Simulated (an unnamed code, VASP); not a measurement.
# One calculation of Eu, two programs

File INCAR:

```
PREC = Accurate
ENCUT = 520
EDIFF = 1E-8
ISMEAR = -1
SIGMA = 0.03
LREAL = False
LASPH = True
NELM = 150
ALGO = Normal
ISIF = 2
LWAVE = False
LCHARG = False
ISPIN = 2
MAGMOM = 7
LORBIT = 11
LMAXMIX = 6
GGA = PE
LEFG = True
NBANDS = 18
```

The input KPOINTS:

```
Automatic mesh
0
Gamma
  12 12 12
```

The input POSCAR:

```
Eu
1.0
    0.0000000000      2.7779013153      2.7779013153
    2.7779013153      0.0000000000      2.7779013153
    2.7779013153      2.7779013153      0.0000000000
Eu
1
Direct
    0.0000000000      0.0000000000      0.0000000000
```

Input for the unnamed code:

```yaml
crystal:
  lattice:
    - [0.0, 2.7779013153, 2.7779013153]
    - [2.7779013153, 0.0, 2.7779013153]
    - [2.7779013153, 2.7779013153, 0.0]
  atoms:
    - { symbol: Eu, position: [0.0, 0.0, 0.0], spin: 7.0 }
magnetization:
  spin_polarized: true
kpoints:
  mp_grid: { grid: [12, 12, 12] }
scf:
  occupations: { method: fermi_dirac, width: 0.03 }
hamiltonian:
  xc: pbe
  pseudopotentials: { kind: paw }
output:
  forces: true
  stress: true
  eigenvalues: true
  efg: { contact_densities: true }
```

Change from the starting cell: volume scaled by 1.04, PAW files.

Alike in both runs: task electric field gradients; functional PBE; k mesh 12 × 12 × 12; occupations fermi-dirac, width 0.03 eV; collinear spin.

|  | VASP | unnamed code |
| --- | --- | --- |
| version | VASP 6.6.1 | unnamed code |
| potentials or method | VASP PAW PBE potentials, release 64 (Eu) | PAW with the unnamed code's default frozen-core files, scalar-relativistic |
| plane-wave cutoff (eV) | 520 | 420 |
| valence electrons in the cell | 17 | 17 |

```tsv
	VASP	unnamed code	unnamed code less VASP
pressure (GPa)	-0.8	-0.5	+0.26
net moment per atom (μB)	7.55	7.56	+0.007
size of the moment on the site where the two differ most (μB)	6.74	7.21	+0.471
```

Site moments also hang on the region over which each program counts them.

Neither program's run includes spin-orbit coupling.

Cost of the runs:

- unnamed code: 7.3 s of wall time on 1 thread (processor not recorded), started by `dft run input.yaml --threads 1 --pin off --max-ram 3072MiB --backend cpu --events-out ev --progress --plain --runs-dir out`.

Each time is that of a single run on a host shared with other jobs, which can slow it. A run may also have computed things that aren't shown. The unnamed code was a development build.
